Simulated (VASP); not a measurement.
Wanted: the native input for a VASP 6.6.1 run.

```yaml
Task: single point
Functional: PBEsol
Potentials_or_basis: VASP PAW PBE potentials, release 64 (Ta_pv, C)
Cutoff: 600 eV
k_mesh: 11 × 11 × 11
Occupations: fermi-dirac, width 0.1 eV
Spin: no spin polarisation
Dipole_correction: no
Further_INCAR_settings: ALGO = Normal; EDIFF = 1e-06; NBANDS = 14
```

The structure of TaC lies in POSCAR:

```
TaC
1.0
    0.0000000000      2.2230000000      2.2230000000
    2.2230000000      0.0000000000      2.2230000000
    2.2230000000      2.2230000000      0.0000000000
Ta C
1 1
Direct
    0.0000000000      0.0000000000      0.0000000000
    0.5000000000      0.5000000000      0.5000000000
```

The input as run:

INCAR

```
PREC = Accurate ; ENCUT = 600
EDIFF = 1E-6 ; ISMEAR = -1
SIGMA = 0.1 ; LREAL = F
LASPH = T ; NELM = 120
ALGO = Normal ; ISIF = 2
LWAVE = F ; LCHARG = F
GGA = PS ; NBANDS = 14
GGA_COMPAT = F
```

KPOINTS

```
regular mesh
0
Gamma
  11 11 11
```

Potentials or basis: VASP PAW PBE potentials, release 64 (Ta_pv, C).

Command:

```console
$ cat potpaw_PBE.64/Ta_pv/POTCAR potpaw_PBE.64/C/POTCAR > POTCAR
$ mpirun -np 1 vasp_std > vasp.out
```

It gave:

The pressure is -0.6 GPa. The band gap on the k mesh is zero (an odd number of electrons rules out a gap without spin polarisation).

Caveat: the PAW data sets were made with another functional, which shifts forces and pressure a little; spin-orbit coupling is left out, which moves the levels of the heavy elements; an odd number of electrons without spin polarisation forces a metal; a magnetic or distorted state may lie lower.

Wall time 22 s on 1 thread of Intel(R) Xeon(R) Platinum 8259CL CPU @ 2.50GHz (Skylake/Cascade Lake), on a shared host, peak memory 0.17 GiB.
